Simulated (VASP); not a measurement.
Crystal: LiF.

```
CELL_PARAMETERS angstrom
0.00000 2.04050 2.04050
2.04050 0.00000 2.04050
2.04050 2.04050 0.00000
ATOMIC_POSITIONS crystal
F 0.50000 0.50000 0.50000
Li 0.00000 0.00000 0.00000
```

Base run:

* Program: VASP 6.6.1
* Functional: r2SCAN
* Potentials or basis: VASP PAW PBE potentials, release 64 (F, Li_sv)
* Cutoff: 830 eV
* k mesh: 11 × 11 × 11
* Occupations: fermi-dirac, width 0.05 eV
* Spin: no spin polarisation

Its results: band gap on the k mesh 9.89 eV; pressure -5.2 GPa.

Problem. The run is repeated on the same cell with these changes: functional from r2SCAN to LDA; potentials or basis from VASP PAW PBE potentials, release 64 (F, Li_sv) to VASP PAW LDA potentials, release 64 (F, Li_sv); cutoff from 830 eV to 750 eV. What comes out?

Solution. Band gap on the k mesh 8.48 eV; pressure -9.0 GPa.

Caveats: the cell stands under tension; an odd mesh through Γ misses points on the zone boundary, where band edges can lie; the PAW data sets were made with another functional, which shifts forces and pressure a little (at least some runs).

Wall times with 2 atoms in the input: LDA single point, 18 s on one MPI rank of Intel Xeon Platinum 8259CL (Skylake/Cascade Lake); r2SCAN single point, 2.3 min on one MPI rank of Intel Xeon 8259CL. Launch command: `mpirun -np 1 vasp_std > vasp.out`. This isn't a like-for-like benchmark. The hosts were shared with other jobs.
